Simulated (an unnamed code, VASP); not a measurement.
# Two plane-wave programs on HfO2

```
CELL_PARAMETERS angstrom
0.00000 2.55750 2.55750
2.55750 0.00000 2.55750
2.55750 2.55750 0.00000
ATOMIC_POSITIONS crystal
Hf 0.00000 0.00000 0.00000
O 0.25000 0.25000 0.25000
O 0.75000 0.75000 0.75000
```

Alike in both runs: task relaxation of cell and atoms; functional RPBE; k mesh 7 × 7 × 7; no spin polarisation.

```csv
,VASP,unnamed code
version,VASP 6.6.1,unnamed code
potentials or method,"VASP PAW PBE potentials, release 64 (Hf_pv, O), cutoff 600 eV","plane waves, PAW"
occupations,"gaussian, width 0.01 eV",fixed
valence electrons in the cell,22,38
```

The unnamed code gave:

| Property | Result |
| --- | --- |
| relaxed volume (Å³/atom) | 11.27 |
| relaxed length of the cell vector where the two differ most in proportion (Å) | 3.630 |

Problem. Estimate VASP's values.

Solution. Relaxed volume (Å³/atom): 11.09; relaxed length of the cell vector where the two differ most in proportion (Å): 3.610.

VASP's potentials were made for PBE, not for RPBE. VASP's potentials hold 22 valence electrons a cell and the unnamed code's 38, so a difference there can come from the potentials and not from the codes.

Spin-orbit coupling is off throughout.
